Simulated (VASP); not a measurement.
# MgSe (P6_3mc) in VASP: notebook

MgSe is run at these levels: r2SCAN; tasks: single point.

All numbers are computed with VASP 6.6.1; they aren't measurements. Logs are shortened: lines on timing, memory, paths and dates and some standing lists are left out, and cuts for length are marked.

## Step 1: The cell of the first run

The structure is hexagonal, space group P6_3mc (No. 186). The conventional cell has a = 4.307 Å, b = 4.307 Å, c = 6.732 Å, α = 90.00°, β = 90.00°, γ = 120.00°. Mg (site symmetry 3m) has 4 Se at 2.55 to 2.62 Å within 3.4 Å. Se (site symmetry 3m) has 4 Mg at 2.55 to 2.62 Å within 3.4 Å.

## Step 2: Single point, r2SCAN (in-plane strain +0.02)

The input, POSCAR:

```
MgSe
1.0
    4.3066838707      0.0000000000      0.0000000000
   -2.1533419354      3.7296976381      0.0000000000
    0.0000000000      0.0000000000      6.7318440311
Mg Se
2 2
Direct
    0.6666666667      0.3333333333      0.4981288865
    0.3333333333      0.6666666667      0.9981288865
    0.6666666667      0.3333333333      0.8768711135
    0.3333333333      0.6666666667      0.3768711135
```

The input, INCAR.step1:

```
SYSTEM = MgSe
ALGO = Normal
EDIFF = 1E-5
ENCUT = 660
GGA = PE
GGA_COMPAT = .False.
ISMEAR = 0
LASPH = .True.
LCHARG = .False.
LREAL = .False.
LWAVE = .True.
NBANDS = 16
NELM = 120
PREC = Accurate
SIGMA = 0.01
```

The input, INCAR.step2:

```
SYSTEM = MgSe
ALGO = Normal
EDIFF = 1E-6
ENCUT = 660
GGA_COMPAT = .False.
ISIF = 2
ISMEAR = 0
ISTART = 1
LASPH = .True.
LCHARG = .False.
LMIXTAU = .True.
LREAL = .False.
LWAVE = .False.
METAGGA = R2SCAN
NBANDS = 16
NELM = 120
PREC = Accurate
SIGMA = 0.01
```

The input, KPOINTS:

```
k-points
0
Gamma
  6 6 4
  0 0 0
```

Potentials or basis: VASP PAW PBE potentials, release 64 (Mg, Se).

Launch:

```bash
cat potpaw_PBE.64/Mg/POTCAR potpaw_PBE.64/Se/POTCAR > POTCAR
cp INCAR.step1 INCAR
mpirun -np 1 vasp_std > vasp.out
cp INCAR.step2 INCAR
mpirun -np 1 vasp_std > vasp.out
```

OUTCAR:

```text
SYSTEM = MgSe
   EDIFF = 1E-6
   ENCUT = 660
   ISIF = 2
   ISMEAR = 0
   ISTART = 1
   LASPH = .True.
   LREAL = .False.
   METAGGA = R2SCAN
   NELM = 120
   PREC = Accurate

 ion  position               nearest neighbor table
   1  0.667  0.333  0.498-   3 2.55   4 2.62   4 2.62   4 2.62
   2  0.333  0.667  0.998-   4 2.55   3 2.62   3 2.62   3 2.62
   3  0.667  0.333  0.877-   1 2.55   2 2.62   2 2.62   2 2.62
   4  0.333  0.667  0.377-   2 2.55   1 2.62   1 2.62   1 2.62

  LATTYP: Found a hexagonal cell.
 ALAT       =     4.3066838707
 C/A-ratio  =     1.5631154348

  Lattice vectors:

 A1 = (   4.3066838707,   0.0000000000,   0.0000000000)
 A2 = (  -2.1533419354,   3.7296976381,   0.0000000000)
 A3 = (   0.0000000000,   0.0000000000,   6.7318440311)

Analysis of symmetry for initial positions (statically):
=====================================================================
 Subroutine PRICEL returns:
 Original cell was already a primitive cell.

 Routine SETGRP: Setting up the symmetry group for a
 hexagonal supercell.

 Subroutine GETGRP returns: Found 12 space group operations
 (whereof  6 operations were pure point group operations)
 out of a pool of 24 trial point group operations.

The static configuration has the point symmetry C_3v.
 The point group associated with its full space group is C_6v.

Analysis of symmetry for dynamics (positions and initial velocities):
=====================================================================
 Subroutine PRICEL returns:
 Original cell was already a primitive cell.

 Routine SETGRP: Setting up the symmetry group for a
 hexagonal supercell.

 Subroutine GETGRP returns: Found 12 space group operations
 (whereof  6 operations were pure point group operations)
 out of a pool of 24 trial point group operations.

The dynamic configuration has the point symmetry C_3v.
 The point group associated with its full space group is C_6v.

 Subroutine INISYM returns: Found 12 space group operations
 (whereof  6 operations are pure point group operations),
 and found     1 'primitive' translations

----------------------------------------------------------------------------------------

                                     Primitive cell

  volume of cell :     108.1311

  direct lattice vectors                    reciprocal lattice vectors
     4.306683871  0.000000000  0.000000000     0.232197215  0.134059124  0.000000000
    -2.153341935  3.729697638  0.000000000     0.000000000  0.268118249  0.000000000
     0.000000000  0.000000000  6.731844031     0.000000000  0.000000000  0.148547708

  length of vectors
     4.306683871  4.306683871  6.731844031     0.268118249  0.268118249  0.148547708

  position of ions in fractional coordinates (direct lattice)
     0.666666667  0.333333333  0.498128886
     0.333333333  0.666666667  0.998128886
     0.666666667  0.333333333  0.876871114
     0.333333333  0.666666667  0.376871114

  ion indices of the primitive-cell ions
   primitive index   ion index
                 1           1
                 2           2
                 3           3
                 4           4

----------------------------------------------------------------------------------------

 KPOINTS: k-points

Automatic generation of k-mesh.
 Grid dimensions read from file:
 generate k-points for:    6    6    4

 Generating k-lattice:

  Cartesian coordinates                     Fractional coordinates (reciprocal lattice)
     0.038699536  0.022343187  0.000000000     0.166666667 -0.000000000  0.000000000
     0.000000000  0.044686375  0.000000000     0.000000000  0.166666667  0.000000000
     0.000000000  0.000000000  0.037136927     0.000000000  0.000000000  0.250000000

  Length of vectors
     0.044686375  0.044686375  0.037136927

  Shift w.r.t. Gamma in fractional coordinates (k-lattice)
     0.000000000  0.000000000  0.000000000

 Subroutine IBZKPT returns following result:
 ===========================================

 Found     21 irreducible k-points:

 Following reciprocal coordinates:
            Coordinates               Weight
  0.000000  0.000000  0.000000      1.000000
  0.166667 -0.000000  0.000000      6.000000
  0.333333 -0.000000  0.000000      6.000000
  0.500000 -0.000000  0.000000      3.000000
  0.166667  0.166667  0.000000      6.000000
  0.333333  0.166667  0.000000     12.000000
[... 13 lines left out ...]
  0.333333  0.166667  0.500000     12.000000
  0.333333  0.333333  0.500000      2.000000
   k-points           NKPTS =     21   k-points in BZ     NKDIM =     21   number of bands    NBANDS=     16
   number of dos      NEDOS =    301   number of ions     NIONS =      4
   total plane-waves  NPLWV =  72576
   dimension x,y,z NGX =    36 NGY =   36 NGZ =   56
   dimension x,y,z NGXF=    72 NGYF=   72 NGZF=  112
   ions per type =               2   2
   NGX,Y,Z   is equivalent  to a cutoff of  13.90, 13.90, 13.83 a.u.
   NGXF,Y,Z  is equivalent  to a cutoff of  27.79, 27.79, 27.66 a.u.
 SYSTEM =  MgSe
   PREC   = accura    normal or accurate (medium, high low for compatibility)
   ISTART =      1    job   : 0-new  1-cont  2-samecut
   ICHARG =      0    charge: 1-file 2-atom 10-const
   ISPIN  =      1    spin polarized calculation?
   LNONCOLLINEAR =      F non collinear calculations
   LSORBIT =      F    spin-orbit coupling
   LASPH  =      T    aspherical Exc in radial PAW
   ENCUT  =  660.0 eV  48.51 Ry    6.96 a.u.   9.02  9.02 14.10*2*pi/ulx,y,z
   NELM   =    120;   NELMIN=  2; NELMDL=  0     # of ELM steps
   EDIFF  = 0.1E-05   stopping-criterion for ELM
   LREAL  =      F    real-space projection
   EDIFFG = 0.1E-04   stopping-criterion for IOM
   NSW    =      0    number of steps for IOM
   IBRION =     -1    ionic relax: 0-MD 1-quasi-New 2-CG
   NFREE  =      0    steps in history (QN), initial steepest desc. (CG)
   ISIF   =      2    stress and relaxation
   ISYM   =      2    0-nonsym 1-usesym 2-fastsym
   POTIM  = 0.5000    time-step for ionic-motion
   TEBEG  =    0.0;   TEEND  =   0.0 temperature during run
   PSTRESS=    0.0 pullay stress
   NELECT =      16.0000    total number of electrons
   NUPDOWN=      -1.0000    fix difference up-down
   EMIN   =  10.00;   EMAX   =-10.00  energy-range for DOS
   EFERMI =   0.00;   METHOD = LEGACY
   ISMEAR =     0;   SIGMA  =   0.01  broadening in eV -4-tet -1-fermi 0-gaus
   EFERMI_NEDOS =   21; number of points for ismear=-14 and -15
   IALGO  =     38    algorithm
   IMIX   =      4    mixing-type and parameters
     AMIX     =   0.40;   BMIX     =  1.00
     AMIX_MAG =   1.60;   BMIX_MAG =  1.00
  volume/ion in A,a.u.               =      27.03       182.43
  Fermi-wavevector in a.u.,A,eV,Ry     =   0.865894  1.636302 10.201267  0.749772
  Thomas-Fermi vector in A             =   1.984203
   LORBIT       =      0    0 simple, 1 ext, 2 COOP (PROOUT), +10 PAW based schemes
   METAGGA = R2SCAN    functional components
   LHFCALC =     F    Hartree Fock is set to
   AEXX    =    0.0000 exact exchange contribution
   IVDW    =     0    specifies the selected vdW correction
   LEPSILON=     F    determine dielectric tensor
   LRPA    =     F    only Hartree local field effects (RPA)
 non-spin polarized calculation
 Gauss-broadening in eV      SIGMA  =   0.01
  energy-cutoff  :      660.00
  volume of cell :      108.13
 maximum number of plane-waves:      4197
   NGX = 19   NGY = 19   NGZ = 29

 number of electron      16.0000001 magnetization

 Free energy of the ion-electron system (eV)
  ---------------------------------------------------
  ext. energy  EPLUGINS =         0.00000000
  ---------------------------------------------------
  free energy    TOTEN  =       -42.78487785 eV

  energy without entropy =      -42.78487785  energy(sigma->0) =      -42.78487785

 E-fermi :   0.3858     XC(G=0):  -8.4206

 val. band max:        0.3213178762   @ k =   0.0000   0.0000   0.0000
 cond. band min:       3.4779768186   @ k =   0.0000   0.0000   0.0000
 fundamental gap:      3.1566589425
 Fermi energy:         0.3857946753

 k-point     1 :       0.0000    0.0000    0.0000
  band No.  band energies     occupation
      1     -11.7224      2.00000
      2     -11.1075      2.00000
      3      -2.8917      2.00000
      4      -0.3128      2.00000
      5      -0.3128      2.00000
      6       0.1762      2.00000
[... 8 lines left out ...]
     15       8.6214      0.00000
     16       9.4369      0.00000

 k-point     2 :       0.1667   -0.0000    0.0000
  band No.  band energies     occupation
      1     -11.6172      2.00000
      2     -11.0636      2.00000
      3      -2.6979      2.00000
      4      -1.0495      2.00000
      5      -0.6284      2.00000
      6      -0.5208      2.00000
[... 8 lines left out ...]
     15       8.8916      0.00000
     16       8.9291      0.00000

 k-point     3 :       0.3333   -0.0000    0.0000
  band No.  band energies     occupation
      1     -11.3699      2.00000
      2     -10.9957      2.00000
      3      -2.3232      2.00000
      4      -2.0092      2.00000
      5      -1.6474      2.00000
      6      -0.8511      2.00000
[... 8 lines left out ...]
     15       9.0481      0.00000
     16      10.2219      0.00000

 k-point     4 :       0.5000   -0.0000    0.0000
  band No.  band energies     occupation
      1     -11.2020      2.00000
      2     -10.9965      2.00000
      3      -2.6523      2.00000
      4      -2.0995      2.00000
      5      -1.6284      2.00000
      6      -0.9916      2.00000
[... 8 lines left out ...]
     15       9.4880      0.00000
     16      10.9808      0.00000
[... 267 lines left out ...]
 k-point    19 :       0.1667    0.1667    0.5000
  band No.  band energies     occupation
      1     -11.2315      2.00000
      2     -11.2315      2.00000
      3      -2.1922      2.00000
      4      -2.1922      2.00000
      5      -0.7210      2.00000
      6      -0.7210      2.00000
[... 8 lines left out ...]
     15       9.0663      0.00000
     16       9.0663      0.00000

 k-point    20 :       0.3333    0.1667    0.5000
  band No.  band energies     occupation
      1     -11.0984      2.00000
      2     -11.0984      2.00000
      3      -2.6080      2.00000
      4      -2.6080      2.00000
      5      -1.1251      2.00000
      6      -1.1251      2.00000
[... 8 lines left out ...]
     15       9.5486      0.00000
     16       9.5486      0.00000

 k-point    21 :       0.3333    0.3333    0.5000
  band No.  band energies     occupation
      1     -11.0530      2.00000
      2     -11.0530      2.00000
      3      -2.5284      2.00000
      4      -2.5284      2.00000
      5      -1.6255      2.00000
      6      -1.6255      2.00000
[... 8 lines left out ...]
     15       9.5840      0.00000
     16       9.5840      0.00000

------------------------ aborting loop because EDIFF is reached ----------------------------------------

  FORCE on cell =-STRESS in cart. coord.  units (eV):
  Direction    XX          YY          ZZ          XY          YZ          ZX
  --------------------------------------------------------------------------------------
  -------------------------------------------------------------------------------------
  Total       -1.5834319     -1.5834319      0.2266902      0.0000000      0.0000000      0.0000000
  in kB      -23.4616910    -23.4616910      3.3588657      0.0000000      0.0000000      0.0000000
  external PRESSURE =     -14.5215054 kB  Pullay stress =       0.0000000 kB

 VOLUME and BASIS-vectors are now :
 -----------------------------------------------------------------------------
  energy-cutoff  :      660.00
  volume of cell :      108.13
      direct lattice vectors                 reciprocal lattice vectors
     4.306683871  0.000000000  0.000000000     0.232197215  0.134059124  0.000000000
    -2.153341935  3.729697638  0.000000000     0.000000000  0.268118249  0.000000000
     0.000000000  0.000000000  6.731844031     0.000000000  0.000000000  0.148547708

 POSITION                                       TOTAL-FORCE (eV/Angst)
 -----------------------------------------------------------------------------------
      2.15334      1.24323      3.35333         0.000000      0.000000     -0.204906
     -0.00000      2.48647      6.71925         0.000000      0.000000     -0.204906
      2.15334      1.24323      5.90296        -0.000000      0.000000      0.204906
     -0.00000      2.48647      2.53704        -0.000000     -0.000000      0.204906
 -----------------------------------------------------------------------------------
    total drift:                               -0.000000      0.000000     -0.009277

  FREE ENERGIE OF THE ION-ELECTRON SYSTEM (eV)
  ---------------------------------------------------
  free  energy   TOTEN  =       -42.7848778530 eV

  energy  without entropy=      -42.7848778530  energy(sigma->0) =      -42.78487785
```

It took 3.7 min on 1 thread of Intel Xeon 8259CL, shared host; peak memory 0.31 GiB.

What came out:

- Free energy: -42.7849 eV
- Pressure: -1.5 GPa
- Largest force: 0.205 eV/Å
- Band gap on the k mesh: 3.16 eV

Forces on the atoms (eV/Å):
```
Mg   0.000  0.000 -0.205
Mg   0.000  0.000 -0.205
Se   0.000  0.000  0.205
Se   0.000  0.000  0.205
```

Caveat: the cell differs from its parent crystal (in-plane strain +0.02); the PAW data sets were made with another functional, which shifts forces and pressure a little.

## Step 3: Single point, r2SCAN

This run uses another cell than the first one, of 26.30 Å³/atom.

The input, POSCAR:

```
MgSe
1.0
    4.2222390889      0.0000000000      0.0000000000
   -2.1111195445      3.6565663119      0.0000000000
    0.0000000000      0.0000000000      6.8136073189
Mg Se
2 2
Direct
    0.6666666667      0.3333333333      0.4981288865
    0.3333333333      0.6666666667      0.9981288865
    0.6666666667      0.3333333333      0.8768711135
    0.3333333333      0.6666666667      0.3768711135
```

The input, INCAR.step1:

```
PREC = Accurate
ENCUT = 660
ISMEAR = -1
SIGMA = 0.1
LREAL = F
LASPH = T
NELM = 120
NBANDS = 16
GGA = PE
ALGO = Normal
EDIFF = 1E-5
LWAVE = T
LCHARG = F
GGA_COMPAT = F
```

The input, INCAR.step2:

```
PREC = Accurate
ENCUT = 660
EDIFF = 1E-6
ISMEAR = -1
SIGMA = 0.1
LREAL = F
LASPH = T
NELM = 120
ALGO = Normal
ISIF = 2
LWAVE = F
LCHARG = T
METAGGA = R2SCAN
LMIXTAU = T
LELF = T
LVHAR = T
NBANDS = 16
ISTART = 1
GGA_COMPAT = F
```

The input, KPOINTS:

```
Automatic mesh
0
Gamma
  10 10 6
```

Potentials or basis: VASP PAW PBE potentials, release 64 (Mg, Se).

Launch:

```bash
cat potpaw_PBE.64/Mg/POTCAR potpaw_PBE.64/Se/POTCAR > POTCAR
cp INCAR.step1 INCAR
mpirun -np 1 vasp_std > vasp.out
cp INCAR.step2 INCAR
mpirun -np 1 vasp_std > vasp.out
```

OUTCAR:

```text
PREC = Accurate
   ENCUT = 660
   EDIFF = 1E-6
   ISMEAR = -1
   LREAL = F
   LASPH = T
   NELM = 120
   ISIF = 2
   METAGGA = R2SCAN
   ISTART = 1

 ion  position               nearest neighbor table
   1  0.667  0.333  0.498-   4 2.57   4 2.57   4 2.57   3 2.58
   2  0.333  0.667  0.998-   3 2.57   3 2.57   3 2.57   4 2.58
   3  0.667  0.333  0.877-   2 2.57   2 2.57   2 2.57   1 2.58
   4  0.333  0.667  0.377-   1 2.57   1 2.57   1 2.57   2 2.58

  LATTYP: Found a hexagonal cell.
 ALAT       =     4.2222390889
 C/A-ratio  =     1.6137426554

  Lattice vectors:

 A1 = (   4.2222390889,   0.0000000000,   0.0000000000)
 A2 = (  -2.1111195445,   3.6565663119,   0.0000000000)
 A3 = (   0.0000000000,   0.0000000000,   6.8136073189)

Analysis of symmetry for initial positions (statically):
=====================================================================
 Subroutine PRICEL returns:
 Original cell was already a primitive cell.

 Routine SETGRP: Setting up the symmetry group for a
 hexagonal supercell.

 Subroutine GETGRP returns: Found 12 space group operations
 (whereof  6 operations were pure point group operations)
[... 173 lines left out ...]
 cond. band min:       3.7605112484   @ k =   0.0000   0.0000   0.0000
 fundamental gap:      3.3372552520
 Fermi energy:         2.2590053473

 k-point     1 :       0.0000    0.0000    0.0000
  band No.  band energies     occupation
      1     -11.6527      2.00000
      2     -11.0499      2.00000
      3      -2.8393      2.00000
      4      -0.0905      2.00000
      5      -0.0905      2.00000
      6       0.3529      2.00000
[... 433 lines left out ...]
      3      -2.5928      2.00000
      4      -2.1713      2.00000
      5      -1.3282      2.00000
      6      -0.9071      2.00000
[... 8 lines left out ...]
     15       9.8161      0.00000
     16      11.1700      0.00000

 [... further k-points ...]

------------------------ aborting loop because EDIFF is reached ----------------------------------------

  FORCE on cell =-STRESS in cart. coord.  units (eV):
  Direction    XX          YY          ZZ          XY          YZ          ZX
  --------------------------------------------------------------------------------------
  -------------------------------------------------------------------------------------
  Total       -0.1405711     -0.1405711     -0.1292000      0.0000000     -0.0000000     -0.0000000
  in kB       -2.1409826     -2.1409826     -1.9677940      0.0000000     -0.0000000     -0.0000000
  external PRESSURE =      -2.0832531 kB  Pullay stress =       0.0000000 kB

 VOLUME and BASIS-vectors are now :
 -----------------------------------------------------------------------------
  energy-cutoff  :      660.00
  volume of cell :      105.19
      direct lattice vectors                 reciprocal lattice vectors
     4.222239089  0.000000000  0.000000000     0.236841159  0.136740307  0.000000000
    -2.111119545  3.656566312  0.000000000     0.000000000  0.273480614  0.000000000
     0.000000000  0.000000000  6.813607319     0.000000000  0.000000000  0.146765135

 POSITION                                       TOTAL-FORCE (eV/Angst)
 -----------------------------------------------------------------------------------
      2.11112      1.21886      3.39405         0.000000     -0.000000      0.000295
     -0.00000      2.43771      6.80086        -0.000000      0.000000      0.000295
      2.11112      1.21886      5.97466        -0.000000      0.000000     -0.000295
     -0.00000      2.43771      2.56785         0.000000      0.000000     -0.000295
 -----------------------------------------------------------------------------------
    total drift:                               -0.000000      0.000000     -0.006800

  FREE ENERGIE OF THE ION-ELECTRON SYSTEM (eV)
  ---------------------------------------------------
  free  energy   TOTEN  =       -42.8203861539 eV

  energy  without entropy=      -42.8203861495  energy(sigma->0) =      -42.82038615
```

OUTCAR.step1:

```text
PREC = Accurate
   ENCUT = 660
   ISMEAR = -1
   LREAL = F
   LASPH = T
[... 686 lines left out ...]
      2.11112      1.21886      3.39405         0.000000     -0.000000     -0.002911
     -0.00000      2.43771      6.80086        -0.000000      0.000000     -0.002911
      2.11112      1.21886      5.97466         0.000000     -0.000000      0.002911
     -0.00000      2.43771      2.56785        -0.000000     -0.000000      0.002911
 -----------------------------------------------------------------------------------
    total drift:                               -0.000000      0.000000     -0.000174

  FREE ENERGIE OF THE ION-ELECTRON SYSTEM (eV)
  ---------------------------------------------------
  free  energy   TOTEN  =       -15.0528071201 eV

  energy  without entropy=      -15.0528070118  energy(sigma->0) =      -15.05280707
```

It took 14 min on 1 thread of Intel Xeon 8259CL, shared host; peak memory 0.38 GiB.

Results:

- Free energy: -42.8204 eV
- Pressure: -0.2 GPa
- Band gap on the k mesh: 3.34 eV

Caveat: the PAW data sets were made with another functional, which shifts forces and pressure a little.
